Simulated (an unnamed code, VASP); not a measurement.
Two plane-wave programs on Sr2I

```xyz
6
Lattice="4.3335 -0.0095 -0.0107 -2.1749 3.7730 -0.0016 -0.0434 -0.0334 16.8320" Properties=species:S:1:pos:R:3 pbc="T T T"
Sr   -0.0174    2.4966    6.7358
Sr   -0.0436    2.4734   15.1513
Sr    2.1679    1.2567    1.6724
Sr    2.1244    1.2227   10.0820
I    -0.0017    0.0033    4.2007
I     4.2909   -0.0352   12.6183
```

Change from the starting cell: cell x2, atoms moved at random (sigma 0.05 Å) and cell strained at random (1.5 %), then relaxed without symmetry.

Alike in both runs: functional PBE; k mesh 6 × 6 × 2; occupations gaussian, width 0.2 eV; no spin polarisation.

The unnamed code relaxed the structure, and its values are those at the end. VASP's run is a single point on that final structure, the one shown.

|  | VASP | unnamed code |
| --- | --- | --- |
| version | VASP 6.6.1 | unnamed code |
| potentials or method | VASP PAW PBE potentials, release 64 (Sr_sv, I) | scalar-relativistic, plane waves, PAW |
| plane-wave cutoff (eV) | 520 | 420 |
| valence electrons in the cell | 54 | 74 |

|  | VASP | unnamed code | unnamed code less VASP |
| --- | --- | --- | --- |
| gap on the k mesh at the Fermi level (eV) | none | none | - |
| pressure (GPa) | 0.0 | 0.0 | -0.02 |
| rms of the force components (eV/Å) | 0.007 | 0.006 | -0.0005 |

A gap of «none» marks a metal or a gap that the smearing closes. VASP's potentials hold 54 valence electrons a cell and the unnamed code's 74, so a difference there can come from the potentials and not from the codes.

Spin-orbit coupling is off throughout.

Time and hardware:

- unnamed code: 192 s of wall time on 1 thread of an Arm Neoverse V2, started by `dft run input.yaml --threads 1 --pin off --max-ram 2048MiB --backend cpu --events-out ev --progress --plain --runs-dir out`.

Each time is that of a single run on a shared host, so it is rough. The unnamed code's time covers its whole relaxation, of 4 steps. The unnamed code was a development build.
